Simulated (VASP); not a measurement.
# ZrS (Fm-3m) in VASP: further runs

The runs below take ZrS through single point, with LDA.

All numbers are computed with VASP 6.6.1; they aren't measurements. Logs are shortened: lines on timing, memory, paths and dates and some standing lists are left out, and cuts for length are marked.

## Step 1: The cell of the first run

Symmetry: Fm-3m, No. 225, cubic system. Conventional cell: a = 4.892 Å, b = 4.892 Å, c = 4.892 Å, α = 90.00°, β = 90.00°, γ = 90.00°. Zr (site symmetry m-3m) has 6 S at 2.45 Å within 3.2 Å. S (site symmetry m-3m) has 6 Zr at 2.45 Å within 3.2 Å.

## Step 2: Single point, LDA, collinear spin (14.63 Å³/atom)

The input, INCAR:

```
SYSTEM = ZrS
ALGO = Fast
EDIFF = 1E-6
ENCUT = 520
GGA = CA
ISIF = 2
ISMEAR = 0
ISPIN = 2
LASPH = .True.
LCHARG = .False.
LMAXMIX = 4
LORBIT = 11
LREAL = .False.
LWAVE = .False.
MAGMOM = 0.6 0
NBANDS = 20
NELM = 150
NUPDOWN = 0.6
PREC = Accurate
SIGMA = 0.15
```

The input, KPOINTS:

```
k-points
0
Gamma
  16 16 16
  0 0 0
```

The input, POSCAR:

```
ZrS
1.0
    0.0000000000      2.4459881587      2.4459881587
    2.4459881587      0.0000000000      2.4459881587
    2.4459881587      2.4459881587      0.0000000000
Zr S
1 1
Direct
    0.0000000000      0.0000000000      0.0000000000
    0.5000000000      0.5000000000      0.5000000000
```

Potentials or basis: VASP PAW LDA potentials, release 64 (Zr_sv, S).

Run with:

```
cat potpaw_LDA.64/Zr_sv/POTCAR potpaw_LDA.64/S/POTCAR > POTCAR
mpirun -np 1 vasp_std > vasp.out
```

OUTCAR:

```text
SYSTEM = ZrS
   EDIFF = 1E-6
   ENCUT = 520
   GGA = CA
   ISIF = 2
   ISMEAR = 0
   ISPIN = 2
   LASPH = .True.
   LORBIT = 11
   LREAL = .False.
   NELM = 150
   NUPDOWN = 0.6
   PREC = Accurate

 ion  position               nearest neighbor table
   1  0.000  0.000  0.000-   2 2.45   2 2.45   2 2.45   2 2.45   2 2.45   2 2.45
   2  0.500  0.500  0.500-   1 2.45   1 2.45   1 2.45   1 2.45   1 2.45   1 2.45

  LATTYP: Found a face centered cubic cell.
 ALAT       =     4.8919763174

  Lattice vectors:

 A1 = (   0.0000000000,   2.4459881587,   2.4459881587)
 A2 = (   2.4459881587,   0.0000000000,   2.4459881587)
 A3 = (   2.4459881587,   2.4459881587,   0.0000000000)

Analysis of symmetry for initial positions (statically):
=====================================================================
 Subroutine PRICEL returns:
 Original cell was already a primitive cell.

 Routine SETGRP: Setting up the symmetry group for a
 face centered cubic supercell.

 Subroutine GETGRP returns: Found 48 space group operations
 (whereof 48 operations were pure point group operations)
 out of a pool of 48 trial point group operations.

The static configuration has the point symmetry O_h .

Analysis of symmetry for dynamics (positions and initial velocities):
=====================================================================
 Subroutine PRICEL returns:
 Original cell was already a primitive cell.

 Routine SETGRP: Setting up the symmetry group for a
 face centered cubic supercell.

 Subroutine GETGRP returns: Found 48 space group operations
 (whereof 48 operations were pure point group operations)
 out of a pool of 48 trial point group operations.

The dynamic configuration has the point symmetry O_h .

Analysis of structural, dynamic, and magnetic symmetry:
=====================================================================
 Subroutine PRICEL returns:
 Original cell was already a primitive cell.

 Routine SETGRP: Setting up the symmetry group for a
 face centered cubic supercell.

 Subroutine GETGRP returns: Found 48 space group operations
 (whereof 48 operations were pure point group operations)
 out of a pool of 48 trial point group operations.

The overall configuration has the point symmetry O_h .

 Subroutine INISYM returns: Found 48 space group operations
 (whereof 48 operations are pure point group operations),
 and found     1 'primitive' translations

----------------------------------------------------------------------------------------

                                     Primitive cell

  volume of cell :      29.2680

  direct lattice vectors                    reciprocal lattice vectors
     0.000000000  2.445988159  2.445988159    -0.204416362  0.204416362  0.204416362
     2.445988159  0.000000000  2.445988159     0.204416362 -0.204416362  0.204416362
     2.445988159  2.445988159  0.000000000     0.204416362  0.204416362 -0.204416362

  length of vectors
     3.459149627  3.459149627  3.459149627     0.354059524  0.354059524  0.354059524

  position of ions in fractional coordinates (direct lattice)
     0.000000000  0.000000000  0.000000000
     0.500000000  0.500000000  0.500000000

  ion indices of the primitive-cell ions
   primitive index   ion index
                 1           1
                 2           2

----------------------------------------------------------------------------------------

 KPOINTS: k-points

Automatic generation of k-mesh.
 Grid dimensions read from file:
 generate k-points for:   16   16   16

 Generating k-lattice:

  Cartesian coordinates                     Fractional coordinates (reciprocal lattice)
    -0.012776023  0.012776023  0.012776023     0.062500000  0.000000000  0.000000000
     0.012776023 -0.012776023  0.012776023     0.000000000  0.062500000  0.000000000
     0.012776023  0.012776023 -0.012776023     0.000000000  0.000000000  0.062500000

  Length of vectors
     0.022128720  0.022128720  0.022128720

  Shift w.r.t. Gamma in fractional coordinates (k-lattice)
     0.000000000  0.000000000  0.000000000

 Subroutine IBZKPT returns following result:
 ===========================================

 Found    145 irreducible k-points:

 Following reciprocal coordinates:
            Coordinates               Weight
  0.000000  0.000000  0.000000      1.000000
  0.062500  0.000000  0.000000      8.000000
  0.125000  0.000000  0.000000      8.000000
  0.187500  0.000000  0.000000      8.000000
  0.250000  0.000000  0.000000      8.000000
  0.312500  0.000000  0.000000      8.000000
[... 16 lines left out ...]
 -0.125000  0.062500  0.000000     24.000000
 -0.062500  0.062500  0.000000     12.000000
 [... further k-points ...]
   k-points           NKPTS =    145   k-points in BZ     NKDIM =    145   number of bands    NBANDS=     20
   number of dos      NEDOS =    301   number of ions     NIONS =      2
   total plane-waves  NPLWV =  21952
   dimension x,y,z NGX =    28 NGY =   28 NGZ =   28
   dimension x,y,z NGXF=    56 NGYF=   56 NGZF=   56
   ions per type =               1   1
   NGX,Y,Z   is equivalent  to a cutoff of  13.46, 13.46, 13.46 a.u.
   NGXF,Y,Z  is equivalent  to a cutoff of  26.91, 26.91, 26.91 a.u.
 SYSTEM =  ZrS
   PREC   = accura    normal or accurate (medium, high low for compatibility)
   ISTART =      0    job   : 0-new  1-cont  2-samecut
   ICHARG =      2    charge: 1-file 2-atom 10-const
   ISPIN  =      2    spin polarized calculation?
   LNONCOLLINEAR =      F non collinear calculations
   LSORBIT =      F    spin-orbit coupling
   LASPH  =      T    aspherical Exc in radial PAW
   ENCUT  =  520.0 eV  38.22 Ry    6.18 a.u.   6.43  6.43  6.43*2*pi/ulx,y,z
   NELM   =    150;   NELMIN=  2; NELMDL= -5     # of ELM steps
   EDIFF  = 0.1E-05   stopping-criterion for ELM
   LREAL  =      F    real-space projection
   EDIFFG = 0.1E-04   stopping-criterion for IOM
   NSW    =      0    number of steps for IOM
   IBRION =     -1    ionic relax: 0-MD 1-quasi-New 2-CG
   NFREE  =      0    steps in history (QN), initial steepest desc. (CG)
   ISIF   =      2    stress and relaxation
   ISYM   =      2    0-nonsym 1-usesym 2-fastsym
   POTIM  = 0.5000    time-step for ionic-motion
   TEBEG  =    0.0;   TEEND  =   0.0 temperature during run
   PSTRESS=    0.0 pullay stress
   NELECT =      18.0000    total number of electrons
   NUPDOWN=       0.6000    fix difference up-down
   EMIN   =  10.00;   EMAX   =-10.00  energy-range for DOS
   EFERMI =   0.00;   METHOD = LEGACY
   ISMEAR =     0;   SIGMA  =   0.15  broadening in eV -4-tet -1-fermi 0-gaus
   EFERMI_NEDOS =   21; number of points for ismear=-14 and -15
   IALGO  =     68    algorithm
   IMIX   =      4    mixing-type and parameters
     AMIX     =   0.40;   BMIX     =  1.00
     AMIX_MAG =   1.60;   BMIX_MAG =  1.00
  volume/ion in A,a.u.               =      14.63        98.76
  Fermi-wavevector in a.u.,A,eV,Ry     =   1.392199  2.630875 26.371058  1.938218
  Thomas-Fermi vector in A             =   2.515965
   LORBIT       =     11    0 simple, 1 ext, 2 COOP (PROOUT), +10 PAW based schemes
   GGA     = CA    functional components
   LHFCALC =     F    Hartree Fock is set to
   AEXX    =    0.0000 exact exchange contribution
   IVDW    =     0    specifies the selected vdW correction
   LEPSILON=     F    determine dielectric tensor
   LRPA    =     F    only Hartree local field effects (RPA)
 spin polarized calculation
 RMM-DIIS sequential band-by-band and
 Gauss-broadening in eV      SIGMA  =   0.15
  energy-cutoff  :      520.00
  volume of cell :       29.27
 maximum number of plane-waves:       817
 NGX is ok and might be reduce to    28

 number of electron      17.9999999 magnetization       0.6000000

 Free energy of the ion-electron system (eV)
  ---------------------------------------------------
  ext. energy  EPLUGINS =         0.00000000
  ---------------------------------------------------
  free energy    TOTEN  =       -16.62561926 eV

  energy without entropy =      -16.61342193  energy(sigma->0) =      -16.61952060

 E-fermi :  12.8231     XC(G=0): -12.5633

 val. band max:       13.7481419342   @ k =   0.4375   0.0625   0.0000
 cond. band min:      12.8285715946   @ k =   0.1875   0.1250   0.0625
 fundamental gap:     -0.9195703396
 Fermi energy:        13.7491426765

 spin component 1

 k-point     1 :       0.0000    0.0000    0.0000
  band No.  band energies     occupation
      1     -35.9394      1.00000
      2     -14.0642      1.00000
      3     -14.0642      1.00000
      4     -14.0642      1.00000
      5      -3.4026      1.00000
      6       9.8363      1.00000
[... 12 lines left out ...]
     19      33.0878      0.00000
     20      33.0899      0.00000
[... 507 lines left out ...]
 k-point    24 :      -0.0625    0.0625    0.0000
  band No.  band energies     occupation
      1     -35.9317      1.00000
      2     -14.1479      1.00000
      3     -14.0836      1.00000
      4     -14.0653      1.00000
      5      -3.1923      1.00000
      6       8.7588      1.00000
[... 12 lines left out ...]
     19      30.7668      0.00000
     20      32.1576      0.00000

 [... further k-points ...]

 spin component 2

 k-point     1 :       0.0000    0.0000    0.0000
  band No.  band energies     occupation
      1     -35.7532      1.00000
      2     -13.8542      1.00000
      3     -13.8542      1.00000
      4     -13.8542      1.00000
      5      -3.2520      1.00000
      6       9.9777      1.00000
[... 12 lines left out ...]
     19      33.3294      0.00000
     20      33.3320      0.00000
[... 507 lines left out ...]
 k-point    24 :      -0.0625    0.0625    0.0000
  band No.  band energies     occupation
      1     -35.7456      1.00000
      2     -13.9378      1.00000
      3     -13.8735      1.00000
      4     -13.8552      1.00000
      5      -3.0425      1.00000
      6       8.9209      1.00000
[... 12 lines left out ...]
     19      30.9655      0.00000
     20      32.3484      0.00000

 [... further k-points ...]

------------------------ aborting loop because EDIFF is reached ----------------------------------------

  FORCE on cell =-STRESS in cart. coord.  units (eV):
  Direction    XX          YY          ZZ          XY          YZ          ZX
  --------------------------------------------------------------------------------------
  -------------------------------------------------------------------------------------
  Total        5.9446445      5.9446445      5.9446445      0.0000000      0.0000000      0.0000000
  in kB      325.4193908    325.4193908    325.4193908      0.0000000      0.0000000      0.0000000
  external PRESSURE =     325.4193908 kB  Pullay stress =       0.0000000 kB

 VOLUME and BASIS-vectors are now :
 -----------------------------------------------------------------------------
  energy-cutoff  :      520.00
  volume of cell :       29.27
      direct lattice vectors                 reciprocal lattice vectors
     0.000000000  2.445988159  2.445988159    -0.204416362  0.204416362  0.204416362
     2.445988159  0.000000000  2.445988159     0.204416362 -0.204416362  0.204416362
     2.445988159  2.445988159  0.000000000     0.204416362  0.204416362 -0.204416362

 POSITION                                       TOTAL-FORCE (eV/Angst)
 -----------------------------------------------------------------------------------
      0.00000      0.00000      0.00000         0.000000      0.000000     -0.000000
      2.44599      2.44599      2.44599        -0.000000     -0.000000      0.000000
 -----------------------------------------------------------------------------------
    total drift:                                0.000000      0.000000      0.000000

  FREE ENERGIE OF THE ION-ELECTRON SYSTEM (eV)
  ---------------------------------------------------
  free  energy   TOTEN  =       -16.6256192592 eV

  energy  without entropy=      -16.6134219317  energy(sigma->0) =      -16.61952060

 total charge

# of ion       s       p       d       tot
------------------------------------------
    1        2.163   6.012   2.005  10.180
    2        1.321   2.563   0.000   3.884
--------------------------------------------------
tot          3.484   8.575   2.005  14.064

 magnetization (x)

# of ion       s       p       d       tot
------------------------------------------
    1        0.005   0.003   0.328   0.336
    2        0.003   0.036   0.000   0.039
--------------------------------------------------
tot          0.008   0.039   0.328   0.375
```

Run time: 2.6 min. Hardware: 1 thread of Oxide Virtual Turin-like, shared host; peak memory 0.21 GiB.

Results:

```yaml
Free_energy: -16.6256 eV
Pressure: 32.5 GPa
Net_moment: 0.60 μB per cell
Site_moments: Zr +0.34; S +0.04 μB
Valence_electrons_inside_the_program's_atomic_spheres: Zr 10.18; S 3.88
```

Caveat: the cell stands under pressure; the total moment is fixed, so each spin has its own Fermi level and the state may be an excited one.

## Step 3: Single point, LDA, collinear spin (14.63 Å³/atom)

The input, INCAR:

```
SYSTEM = ZrS
PREC = Accurate
ENCUT = 520
EDIFF = 1E-6
ISMEAR = 0
SIGMA = 0.15
LREAL = .False.
LASPH = .True.
NELM = 150
ALGO = Normal
ISIF = 2
LWAVE = .False.
LCHARG = .False.
ISPIN = 2
MAGMOM = 0.2 0
LORBIT = 11
NUPDOWN = 0.2
LMAXMIX = 4
NBANDS = 20
```

The input, KPOINTS:

```
regular mesh
0
Gamma
  16 16 16
  0 0 0
```

POSCAR is that of step 2.

Potentials or basis: VASP PAW LDA potentials, release 64 (Zr_sv, S).

Run with:

```
cat potpaw_LDA.64/Zr_sv/POTCAR potpaw_LDA.64/S/POTCAR > POTCAR
mpirun -np 1 vasp_std > vasp.out
```

Run time: 99 s. Hardware: 1 thread of Oxide Virtual Turin-like, shared host; peak memory 0.21 GiB.

It converged, with:

```
Free energy                                           : -16.7540 eV
Pressure                                              : 31.4 GPa
Net moment                                            : 0.20 μB per cell
Site moments                                          : Zr +0.11; S +0.01 μB
Valence electrons inside the program's atomic spheres : Zr 10.18; S 3.88
```

Caveat: the cell stands under pressure; the total moment is fixed, so each spin has its own Fermi level and the state may be an excited one.

## Step 4: Single point, LDA, collinear spin (14.63 Å³/atom)

The input, INCAR:

```
SYSTEM = ZrS
ALGO = Normal
EDIFF = 1E-7
ENCUT = 520
GGA = CA
ISIF = 2
ISMEAR = 0
ISPIN = 2
LASPH = .True.
LCHARG = .False.
LMAXMIX = 4
LORBIT = 11
LREAL = .False.
LWAVE = .False.
MAGMOM = 0.8 0
NBANDS = 20
NELM = 150
NUPDOWN = 0.8
PREC = Accurate
SIGMA = 0.15
```

The input, KPOINTS:

```
k-points
0
Gamma
  16 16 16
  0 0 0
```

POSCAR is that of step 3.

Run with:

```
cat potpaw_LDA.64/Zr_sv/POTCAR potpaw_LDA.64/S/POTCAR > POTCAR
mpirun -np 1 vasp_std > vasp.out
```

Run time: 1.8 min. Hardware: 1 thread of Oxide Virtual Turin-like, shared host; peak memory 0.21 GiB.

It converged, with:

* Free energy: -16.5161 eV
* Pressure: 33.5 GPa
* Net moment: 0.80 μB per cell
* Site moments: Zr +0.45; S +0.05 μB
* Valence electrons inside the program's atomic spheres: Zr 10.18; S 3.88

Caveat: the cell stands under pressure; the total moment is fixed, so each spin has its own Fermi level and the state may be an excited one.

## Step 5: Single point, LDA, collinear spin (14.63 Å³/atom)

The input, INCAR:

```
SYSTEM = ZrS
PREC = Accurate
ENCUT = 520
EDIFF = 1E-6
ISMEAR = 0
SIGMA = 0.15
LREAL = .False.
LASPH = .True.
NELM = 150
ALGO = Normal
ISIF = 2
LWAVE = .False.
LCHARG = .False.
ISPIN = 2
MAGMOM = 0.5 0
LORBIT = 11
NUPDOWN = 0.5
LMAXMIX = 4
GGA = CA
NBANDS = 20
```

The input, KPOINTS:

```
regular mesh
0
Gamma
  16 16 16
  0 0 0
```

POSCAR is that of step 4.

Run with:

```
cat potpaw_LDA.64/Zr_sv/POTCAR potpaw_LDA.64/S/POTCAR > POTCAR
mpirun -np 1 vasp_std > vasp.out
```

Wall time 90 s (1 thread of Oxide Virtual Turin-like, shared host); peak memory 0.21 GiB.

Results (log left out):

```yaml
Free_energy: -16.6682 eV
Pressure: 32.2 GPa
Net_moment: 0.50 μB per cell
Site_moments: Zr +0.28; S +0.03 μB
Valence_electrons_inside_the_program's_atomic_spheres: Zr 10.18; S 3.88
```

Caveat: the cell stands under pressure; the total moment is fixed, so each spin has its own Fermi level and the state may be an excited one.

## Step 6: Overview

| fixed moment (μB) | pressure (GPa) | moment (μB) |
| --- | --- | --- |
| 0.6 | 32.5 | 0.60 |
| 0.2 | 31.4 | 0.20 |
| 0.8 | 33.5 | 0.80 |
| 0.5 | 32.2 | 0.50 |

Alike in all rows: task single point; level LDA; potentials or basis VASP PAW LDA potentials, release 64 (Zr_sv, S); spin collinear; cell as given; k mesh 16 × 16 × 16; cutoff (eV) 520; smearing gaussian 0.15 eV.

Caveats: the cell stands under pressure; the total moment is fixed, so each spin has its own Fermi level and the state may be an excited one.

Absolute energies hang on the potentials; compare differences alone.
